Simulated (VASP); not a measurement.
Write the native input for VASP 6.6.1 that does the following.

| Quantity | Value |
| --- | --- |
| Task | relaxation of cell and atoms |
| Functional | PBE |
| Potentials or basis | VASP PAW PBE potentials, release 64 (Mg, Zn, Te, S) |
| Cutoff | 600 eV |
| k mesh | 4 × 4 × 4 |
| Occupations | gaussian, width 0.1 eV |
| Spin | no spin polarisation |
| Dipole correction | no |
| Further INCAR settings | ALGO = Normal; EDIFF = 1e-06; IBRION = 2; EDIFFG = -0.04; NSW = 90; ISIF = 3 |

The structure of MgZn2TeS2 lies in POSCAR:

```
MgZn2TeS2
1.0
    4.3567087900      0.0000000000      0.0000000000
    0.0000000000      4.3567087900      0.0000000000
    0.0000000000      0.0000000000      7.2712560600
Mg Zn Te S
1 2 1 2
Direct
    0.0000000000      0.0000000000      0.0000000000
    0.5000000000      0.0000000000      0.8291289800
    0.0000000000      0.5000000000      0.1708710200
    0.5000000000      0.5000000000      0.0000000000
    0.5000000000      0.0000000000      0.3182089900
    0.0000000000      0.5000000000      0.6817910100
```

The cell was generated, and may not be a known phase.

These files were run (other wordings do the same):

INCAR

```
SYSTEM = MgZn2TeS2
PREC = Accurate ; ENCUT = 600
EDIFF = 1E-6 ; ISMEAR = 0
SIGMA = 0.1 ; LREAL = .False.
LASPH = .True. ; NELM = 60
ALGO = Normal ; ISIF = 3
LWAVE = .False. ; LCHARG = .False.
GGA = PE ; IBRION = 2
NSW = 90 ; EDIFFG = -0.04
```

KPOINTS

```
regular mesh
0
Gamma
  4 4 4
  0 0 0
```

Potentials or basis: VASP PAW PBE potentials, release 64 (Mg, Zn, Te, S).

Launch:

```bash
$ cat potpaw_PBE.64/Mg/POTCAR potpaw_PBE.64/Zn/POTCAR potpaw_PBE.64/Te/POTCAR potpaw_PBE.64/S/POTCAR > POTCAR
$ mpirun -np 1 vasp_std > vasp.out
```

It gave:

```json
{"Relaxed volume": "25.31 Å³/atom", "Relaxed cell": "a = 3.787 Å, b = 3.787 Å, c = 10.590 Å, α = 90.00°, β = 90.00°, γ = 90.00°", "Space group after relaxing (to 0.1 Å)": "P-4m2 (No. 115)", "Energy gained by relaxing": "950.2 meV/atom", "Ionic steps": "62", "Pressure after relaxing": "0.0 GPa", "Largest force after relaxing": "0.018 eV/Å", "Band gap on the k mesh": "0.14 eV (least direct gap 0.42 eV)"}
```

Caveat: semilocal functionals underestimate gaps, and a narrow one can read as zero; a cell axis changed by over 15 % at a fixed basis, so the end point is rough; spin-orbit coupling is left out, which moves the levels of the heavy elements.

Run time: 24 min on 1 thread of Intel(R) Xeon(R) 6975P-C (Granite Rapids) (shared host), peak memory 0.35 GiB.
